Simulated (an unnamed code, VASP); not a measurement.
# One calculation of LiBr, two programs

```
Li Br
1.0
     0.00000    2.72269    2.72269
     2.72269    0.00000    2.72269
     2.72269    2.72269    0.00000
Li Br
1 1
Direct
  0.00000 0.00000 0.00000
  0.46327 0.53673 0.53673
```

Alike in both runs: task single point; functional PBE; k mesh 4 × 4 × 4; no spin polarisation.

```csv
,VASP,unnamed code
version,VASP 6.6.1,unnamed code
potentials or method,"VASP PAW PBE potentials, release 64 (Li_sv, Br), cutoff 750 eV","scalar-relativistic, plane waves, PAW"
occupations,"methfessel-paxton of order 1, width 0.014 eV","cold, width 0.014 eV"
valence electrons in the cell,10,10
```

|  | VASP | unnamed code | unnamed code less VASP |
| --- | --- | --- | --- |
| gap on the k mesh at the Fermi level (eV) | 5.06 | 5.06 | -0.003 |
| least direct gap on the mesh (eV) | 5.06 | 5.06 | -0.003 |
| pressure (GPa) | 1.5 | 1.5 | +0.05 |
| traceless stress, the component that is largest in VASP (GPa) | 0.92 | 0.92 | -0.002 |
| rms of the force components (eV/Å) | 0.097 | 0.097 | +0.0002 |

Atom by atom the forces differ by 0.000 eV/Å (rms over components).

The k mesh is coarse, so the values compare programs but aren't converged.

Run times:

|  | VASP | unnamed code |
| --- | --- | --- |
| wall time | not given | 2.6 s |
| run on | 1 core | 1 thread |
| processor | Intel Xeon 6975P-C (Granite Rapids) | not recorded |
| launch command | `mpirun -np 1 vasp_std > vasp.out` | `dft run input.yaml --threads 1 --pin off --max-ram 1331MiB --backend cpu --events-out ev --progress --plain --runs-dir out` |

Each run was timed once on a host shared with other jobs, which can slow it. A run may also have computed things that aren't shown. The unnamed code was a development build. These times show the scale of the cost.
